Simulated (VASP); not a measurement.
# Au (Fm-3m) in VASP: single point with PBEsol

Aim: the single point of Au with PBEsol.

All numbers are computed with VASP 6.6.1; they aren't measurements. Logs are shortened: lines on timing, memory, paths and dates and some standing lists are left out, and cuts for length are marked.

**1. The cell of the first run**

The structure is cubic, space group Fm-3m (No. 225). Conventional cell: a = 4.094 Å, b = 4.094 Å, c = 4.094 Å, α = 90.00°, β = 90.00°, γ = 90.00°. Au (site symmetry m-3m) has 12 Au at 2.89 Å within 3.8 Å.

**2. Single point, PBEsol**

Contents of INCAR:

```
PREC = Accurate
ENCUT = 500
EDIFF = 1E-6
ISMEAR = 0
SIGMA = 0.05
LREAL = F
LASPH = T
NELM = 120
ALGO = Normal
ISIF = 2
LWAVE = F
LCHARG = T
GGA = PS
LELF = T
LVHAR = T
NBANDS = 30
GGA_COMPAT = F
```

Contents of KPOINTS:

```
regular mesh
0
Gamma
  5 5 5
```

Contents of POSCAR:

```
Au
1.0
    4.0937189363      0.0000000000      0.0000000000
    0.0000000000      4.0937189363      0.0000000000
    0.0000000000      0.0000000000      4.0937189363
Au
4
Direct
    0.0000000000      0.0000000000      0.0000000000
    0.0000000000      0.5000000000      0.5000000000
    0.5000000000      0.0000000000      0.5000000000
    0.5000000000      0.5000000000      0.0000000000
```

Potentials or basis: VASP PAW PBE potentials, release 64 (Au).

Launch:

```sh
$ cat potpaw_PBE.64/Au/POTCAR > POTCAR
$ mpirun -np 1 vasp_std > vasp.out
```

OUTCAR:

```text
PREC = Accurate
   ENCUT = 500
   EDIFF = 1E-6
   ISMEAR = 0
   LREAL = F
   LASPH = T
   NELM = 120
   ISIF = 2
   GGA = PS

 ion  position               nearest neighbor table
   1  0.000  0.000  0.000-   2 2.89   3 2.89   4 2.89   2 2.89   3 2.89   2 2.89   4 2.89   2 2.89
                             3 2.89   4 2.89   3 2.89   4 2.89
   2  0.000  0.500  0.500-   1 2.89   3 2.89   4 2.89   1 2.89   4 2.89   1 2.89   3 2.89   1 2.89
                             3 2.89   4 2.89   4 2.89   3 2.89
   3  0.500  0.000  0.500-   1 2.89   2 2.89   4 2.89   1 2.89   4 2.89   2 2.89   4 2.89   4 2.89
                             1 2.89   2 2.89   1 2.89   2 2.89
   4  0.500  0.500  0.000-   1 2.89   2 2.89   3 2.89   2 2.89   3 2.89   1 2.89   3 2.89   3 2.89
                             1 2.89   2 2.89   2 2.89   1 2.89

  LATTYP: Found a simple cubic cell.
 ALAT       =     4.0937189363

  Lattice vectors:

 A1 = (   4.0937189363,   0.0000000000,   0.0000000000)
 A2 = (   0.0000000000,   4.0937189363,   0.0000000000)
 A3 = (   0.0000000000,   0.0000000000,   4.0937189363)

Analysis of symmetry for initial positions (statically):
=====================================================================
 Subroutine PRICEL returns following result:

  LATTYP: Found a face centered cubic cell.
 ALAT       =     4.0937189363

  Lattice vectors:

 A1 = (   2.0468594682,  -2.0468594682,   0.0000000000)
 A2 = (   2.0468594682,   0.0000000000,   2.0468594681)
 A3 = (   0.0000000000,  -2.0468594682,   2.0468594682)

   4 primitive cells build up your supercell.

 Routine SETGRP: Setting up the symmetry group for a
 simple cubic supercell.

 Subroutine GETGRP returns: Found 48 space group operations
 (whereof 48 operations were pure point group operations)
 out of a pool of 48 trial point group operations.

The static configuration has the point symmetry O_h .

Analysis of symmetry for dynamics (positions and initial velocities):
=====================================================================
 Subroutine PRICEL returns following result:

  LATTYP: Found a face centered cubic cell.
 ALAT       =     4.0937189363

  Lattice vectors:

 A1 = (   2.0468594682,  -2.0468594682,   0.0000000000)
 A2 = (   2.0468594682,   0.0000000000,   2.0468594681)
 A3 = (   0.0000000000,  -2.0468594682,   2.0468594682)

   4 primitive cells build up your supercell.

 Routine SETGRP: Setting up the symmetry group for a
 simple cubic supercell.

 Subroutine GETGRP returns: Found 48 space group operations
 (whereof 48 operations were pure point group operations)
 out of a pool of 48 trial point group operations.

The dynamic configuration has the point symmetry O_h .

 Subroutine INISYM returns: Found 48 space group operations
 (whereof 48 operations are pure point group operations),
 and found     4 'primitive' translations

----------------------------------------------------------------------------------------

                                     Primitive cell

  volume of cell :      17.1512

  direct lattice vectors                    reciprocal lattice vectors
     2.046859468 -2.046859468  0.000000000     0.244276663 -0.244276663 -0.244276663
     2.046859468  0.000000000  2.046859468     0.244276663  0.244276663  0.244276663
     0.000000000 -2.046859468  2.046859468    -0.244276663 -0.244276663  0.244276663

  length of vectors
     2.894696420  2.894696420  2.894696420     0.423099591  0.423099591  0.423099591

  position of ions in fractional coordinates (direct lattice)
     0.000000000  0.000000000  0.000000000

  ion indices of the primitive-cell ions
   primitive index   ion index
                 1           1

----------------------------------------------------------------------------------------

 KPOINTS: regular mesh

Automatic generation of k-mesh.
 Grid dimensions read from file:
 generate k-points for:    5    5    5

 Generating k-lattice:

  Cartesian coordinates                     Fractional coordinates (reciprocal lattice)
     0.048855333  0.000000000  0.000000000     0.200000000  0.000000000  0.000000000
     0.000000000  0.048855333  0.000000000     0.000000000  0.200000000  0.000000000
     0.000000000  0.000000000  0.048855333     0.000000000  0.000000000  0.200000000

  Length of vectors
     0.048855333  0.048855333  0.048855333

  Shift w.r.t. Gamma in fractional coordinates (k-lattice)
     0.000000000  0.000000000  0.000000000

 Subroutine IBZKPT returns following result:
 ===========================================

 Found     10 irreducible k-points:

 Following reciprocal coordinates:
            Coordinates               Weight
  0.000000  0.000000  0.000000      1.000000
  0.200000  0.000000  0.000000      6.000000
  0.400000  0.000000  0.000000      6.000000
  0.200000  0.200000  0.000000     12.000000
  0.400000  0.200000  0.000000     24.000000
  0.400000  0.400000  0.000000     12.000000
  0.200000  0.200000  0.200000      8.000000
  0.400000  0.200000  0.200000     24.000000
  0.400000  0.400000  0.200000     24.000000
  0.400000  0.400000  0.400000      8.000000
   k-points           NKPTS =     10   k-points in BZ     NKDIM =     10   number of bands    NBANDS=     30
   number of dos      NEDOS =    301   number of ions     NIONS =      4
   total plane-waves  NPLWV =  27000
   dimension x,y,z NGX =    30 NGY =   30 NGZ =   30
   dimension x,y,z NGXF=    60 NGYF=   60 NGZF=   60
   ions per type =               4
   NGX,Y,Z   is equivalent  to a cutoff of  12.18, 12.18, 12.18 a.u.
   NGXF,Y,Z  is equivalent  to a cutoff of  24.37, 24.37, 24.37 a.u.
 SYSTEM =  unknown system
   PREC   = accura    normal or accurate (medium, high low for compatibility)
   ISTART =      0    job   : 0-new  1-cont  2-samecut
   ICHARG =      2    charge: 1-file 2-atom 10-const
   ISPIN  =      1    spin polarized calculation?
   LNONCOLLINEAR =      F non collinear calculations
   LSORBIT =      F    spin-orbit coupling
   LASPH  =      T    aspherical Exc in radial PAW
   ENCUT  =  500.0 eV  36.75 Ry    6.06 a.u.   7.46  7.46  7.46*2*pi/ulx,y,z
   NELM   =    120;   NELMIN=  2; NELMDL= -5     # of ELM steps
   EDIFF  = 0.1E-05   stopping-criterion for ELM
   LREAL  =      F    real-space projection
   EDIFFG = 0.1E-04   stopping-criterion for IOM
   NSW    =      0    number of steps for IOM
   IBRION =     -1    ionic relax: 0-MD 1-quasi-New 2-CG
   NFREE  =      0    steps in history (QN), initial steepest desc. (CG)
   ISIF   =      2    stress and relaxation
   ISYM   =      2    0-nonsym 1-usesym 2-fastsym
   POTIM  = 0.5000    time-step for ionic-motion
   TEBEG  =    0.0;   TEEND  =   0.0 temperature during run
   PSTRESS=    0.0 pullay stress
   NELECT =      44.0000    total number of electrons
   NUPDOWN=      -1.0000    fix difference up-down
   EMIN   =  10.00;   EMAX   =-10.00  energy-range for DOS
   EFERMI =   0.00;   METHOD = LEGACY
   ISMEAR =     0;   SIGMA  =   0.05  broadening in eV -4-tet -1-fermi 0-gaus
   EFERMI_NEDOS =   21; number of points for ismear=-14 and -15
   IALGO  =     38    algorithm
   IMIX   =      4    mixing-type and parameters
     AMIX     =   0.40;   BMIX     =  1.00
     AMIX_MAG =   1.60;   BMIX_MAG =  1.00
  volume/ion in A,a.u.               =      17.15       115.74
  Fermi-wavevector in a.u.,A,eV,Ry     =   1.411804  2.667922 27.118999  1.993190
  Thomas-Fermi vector in A             =   2.533618
   LORBIT       =      0    0 simple, 1 ext, 2 COOP (PROOUT), +10 PAW based schemes
   GGA     = PS    functional components
   LHFCALC =     F    Hartree Fock is set to
   AEXX    =    0.0000 exact exchange contribution
   IVDW    =     0    specifies the selected vdW correction
   LEPSILON=     F    determine dielectric tensor
   LRPA    =     F    only Hartree local field effects (RPA)
 non-spin polarized calculation
 Gauss-broadening in eV      SIGMA  =   0.05
  energy-cutoff  :      500.00
  volume of cell :       68.60
 maximum number of plane-waves:      1763
 NGX is ok and might be reduce to    30

 number of electron      43.9999980 magnetization

 Free energy of the ion-electron system (eV)
  ---------------------------------------------------
  ext. energy  EPLUGINS =         0.00000000
  ---------------------------------------------------
  free energy    TOTEN  =       -15.53784286 eV

  energy without entropy =      -15.53150442  energy(sigma->0) =      -15.53467364

 E-fermi :   9.0546     XC(G=0): -12.8429

 val. band max:        9.0168753957   @ k =   0.4000   0.4000   0.2000
 cond. band min:       9.2198504917   @ k =   0.4000   0.4000   0.4000
 fundamental gap:      0.2029750960
 Fermi energy:         9.0545500381

 k-point     1 :       0.0000    0.0000    0.0000
  band No.  band energies     occupation
      1      -0.6792      2.00000
      2       2.1707      2.00000
      3       2.1707      2.00000
      4       2.1707      2.00000
      5       2.4931      2.00000
      6       2.4931      2.00000
[... 22 lines left out ...]
     29      19.1092      0.00000
     30      19.1092      0.00000

 k-point     2 :       0.2000    0.0000    0.0000
  band No.  band energies     occupation
      1      -0.2206      2.00000
      2       2.3026      2.00000
      3       2.4704      2.00000
      4       2.4704      2.00000
      5       2.6600      2.00000
      6       2.7489      2.00000
[... 22 lines left out ...]
     29      18.4235      0.00000
     30      18.8451      0.00000

 k-point     3 :       0.4000    0.0000    0.0000
  band No.  band energies     occupation
      1       1.0252      2.00000
      2       2.2430      2.00000
      3       3.1200      2.00000
      4       3.1200      2.00000
      5       3.1211      2.00000
      6       3.5091      2.00000
[... 220 lines left out ...]
     29      20.8082      0.00000
     30      22.3541      0.00000

 k-point    10 :       0.4000    0.4000    0.4000
  band No.  band energies     occupation
      1       1.8861      2.00000
      2       2.1573      2.00000
      3       2.1573      2.00000
      4       2.1573      2.00000
      5       4.3536      2.00000
      6       4.3536      2.00000
[... 22 lines left out ...]
     29      23.3405      0.00000
     30      23.3471      0.00000

------------------------ aborting loop because EDIFF is reached ----------------------------------------

  FORCE on cell =-STRESS in cart. coord.  units (eV):
  Direction    XX          YY          ZZ          XY          YZ          ZX
  --------------------------------------------------------------------------------------
  -------------------------------------------------------------------------------------
  Total       -0.1132767     -0.1132767     -0.1132767      0.0000000     -0.0000000      0.0000000
  in kB       -2.6454343     -2.6454343     -2.6454343      0.0000000     -0.0000000      0.0000000
  external PRESSURE =      -2.6454343 kB  Pullay stress =       0.0000000 kB

 VOLUME and BASIS-vectors are now :
 -----------------------------------------------------------------------------
  energy-cutoff  :      500.00
  volume of cell :       68.60
      direct lattice vectors                 reciprocal lattice vectors
     4.093718936  0.000000000  0.000000000     0.244276663  0.000000000  0.000000000
     0.000000000  4.093718936  0.000000000     0.000000000  0.244276663  0.000000000
     0.000000000  0.000000000  4.093718936     0.000000000  0.000000000  0.244276663

 POSITION                                       TOTAL-FORCE (eV/Angst)
 -----------------------------------------------------------------------------------
      0.00000      0.00000      0.00000         0.000000     -0.000000     -0.000000
      0.00000      2.04686      2.04686        -0.000000     -0.000000     -0.000000
      2.04686      0.00000      2.04686         0.000000      0.000000      0.000000
      2.04686      2.04686      0.00000         0.000000      0.000000      0.000000
 -----------------------------------------------------------------------------------
    total drift:                                0.000000      0.000000     -0.000000

  FREE ENERGIE OF THE ION-ELECTRON SYSTEM (eV)
  ---------------------------------------------------
  free  energy   TOTEN  =       -15.5378428632 eV

  energy  without entropy=      -15.5315044234  energy(sigma->0) =      -15.53467364
```

It took 34 s on 1 thread of Intel Xeon 8481C, shared host; peak memory 0.17 GiB.

What came out:

```
Free energy            : -15.5378 eV
Pressure               : -0.3 GPa
Band gap on the k mesh : zero (bands 22 and 23 overlap by 1.31 eV)
```

Caveat: the PAW data sets were made with another functional, which shifts forces and pressure a little; spin-orbit coupling is left out, which moves the levels of the heavy elements.

The gap in the log of VASP goes by the Fermi energy; the results here count the filled bands.